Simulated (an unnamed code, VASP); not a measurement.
**MgO: VASP beside the unnamed code**

POSCAR

```
MgO
1.0
    0.0000000000      2.1351500000      2.1351500000
    2.1351500000      0.0000000000      2.1351500000
    2.1351500000      2.1351500000      0.0000000000
Mg O
1 1
Direct
    0.0000000000      0.0000000000      0.0000000000
    0.5000000000      0.5000000000      0.5124190358
```

File INCAR.step1:

```
SYSTEM = MgO
PREC = Accurate
ENCUT = 920
ISMEAR = 0
SIGMA = 0.05
LREAL = .False.
LASPH = .True.
NELM = 120
NBANDS = 15
GGA = PE
ALGO = Normal
EDIFF = 1E-5
LWAVE = .True.
LCHARG = .False.
GGA_COMPAT = .False.
```

File INCAR.step2:

```
SYSTEM = MgO
PREC = Accurate
ENCUT = 920
EDIFF = 1E-6
ISMEAR = 0
SIGMA = 0.05
LREAL = .False.
LASPH = .True.
NELM = 120
ALGO = Normal
ISIF = 2
LWAVE = .False.
LCHARG = .False.
METAGGA = R2SCAN
LMIXTAU = .True.
NBANDS = 15
ISTART = 1
GGA_COMPAT = .False.
```

KPOINTS

```
Automatic mesh
0
Gamma
  10 10 10
  0 0 0
```

Input for the unnamed code:

```yaml
crystal:
  lattice:
    - [0.0, 2.13515, 2.13515]
    - [2.13515, 0.0, 2.13515]
    - [2.13515, 2.13515, 0.0]
  atoms:
    - { symbol: Mg, position: [0.0, 0.0, 0.0] }
    - { symbol: O, position: [0.5, 0.5, 0.5124190358] }
basis:
  ecutwfc: 500
kpoints:
  mp_grid: { grid: [10, 10, 10] }
hamiltonian:
  xc: r2scan
scf:
  occupations: { method: gaussian, width: 0.05 }
output:
  forces: true
  stress: true
  eigenvalues: true
```

Change from the starting cell: all O atoms moved +0.037 Å, as atom 2 along Cartesian [1 1 0].

Alike in both runs: task single point; functional r2SCAN; k mesh 10 × 10 × 10; occupations gaussian, width 0.05 eV; no spin polarisation.

```csv
,VASP,unnamed code
version,VASP 6.6.1,unnamed code
potentials or method,"VASP PAW PBE potentials, release 64 (Mg_sv, O)","scalar-relativistic, plane waves, PAW"
plane-wave cutoff (eV),920,500
valence electrons in the cell,16,16
```

VASP gave:

- gap on the k mesh at the Fermi level (eV): 5.24
- least direct gap on the mesh (eV): 5.24
- pressure (GPa): -6.4
- traceless stress, the component that is largest in VASP (GPa): -0.14
- rms of the force components (eV/Å): 0.101

Problem. Estimate the unnamed code's values.

Solution. gap on the k mesh at the Fermi level (eV): 5.22; least direct gap on the mesh (eV): 5.22; pressure (GPa): -6.9; traceless stress, the component that is largest in VASP (GPa): -0.14; rms of the force components (eV/Å): 0.097.

VASP's potentials were made for PBE, not for r2SCAN. Atom by atom the forces differ by 0.004 eV/Å (rms over components).

Cost of the runs:

- unnamed code: 15 s of wall time on 1 thread of an Intel Xeon at 2.5 GHz (Skylake/Cascade Lake), started by `dft run input.yaml --threads 1 --pin off --max-ram 2560MiB --backend cpu --events-out ev --progress --plain --runs-dir out`.

Each time is that of a single run on a host shared with other jobs, which can slow it. A time includes anything else that the run computed. The unnamed code was a development build. These times show the scale of the cost.
